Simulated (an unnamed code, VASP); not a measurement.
One calculation of HfN, two programs

```
CELL_PARAMETERS angstrom
4.57321 0.01139 -0.00529
-0.01139 -4.45866 -0.01820
0.00529 -0.01820 -4.46811
ATOMIC_POSITIONS crystal
Hf 0.99468 0.50135 0.48770
Hf 0.47566 0.98697 0.50153
Hf 0.49787 0.50423 0.01286
Hf 0.99612 0.02320 0.00459
N 0.51110 0.98126 0.99568
N 0.01526 0.50119 0.00836
N 0.99530 0.01668 0.50418
N 0.51400 0.48511 0.48509
```

Change from the starting cell: all atoms moved at random (sigma 0.1 Å a component), cell strained at random (sigma 0.01).

Alike in both runs: task single point; functional PBEsol; k mesh 10 × 10 × 10; occupations gaussian, width 0.15 eV; no spin polarisation.

|  | VASP | unnamed code |
| --- | --- | --- |
| version | VASP 6.6.1 | unnamed code |
| potentials or method | VASP PAW PBE potentials, release 64 (Hf_pv, N) | scalar-relativistic, plane waves, PAW |
| plane-wave cutoff (eV) | 520 | 420 |
| valence electrons in the cell | 60 | 124 |

```tsv
	VASP	unnamed code	unnamed code less VASP
gap on the k mesh at the Fermi level (eV)	none	none	-
pressure (GPa)	1.7	3.8	+2.07
traceless stress, the component that is largest in VASP (GPa)	-7.00	-7.03	-0.037
rms of the force components (eV/Å)	0.979	0.980	+0.0008
```

VASP's potentials were made for PBE, not for PBEsol. Atom by atom the forces differ by 0.008 eV/Å (rms over components). A gap of «none» marks a metal or a gap that the smearing closes. The functional is the same, so the differences come from potentials, cutoffs and numerics. VASP's potentials hold 60 valence electrons a cell and the unnamed code's 124, so a difference there can come from the potentials and not from the codes.

Spin-orbit coupling is off throughout.

Run times:

- unnamed code: 180 s of wall time on 1 thread of an Intel Xeon 6975P-C (Granite Rapids), started by `dft run input.yaml --threads 1 --pin off --max-ram 2560MiB --backend cpu --events-out ev --progress --plain --runs-dir out`.

Each run was timed once on a host shared with other jobs, which can slow it. A time includes anything else that the run computed. The unnamed code was a development build.
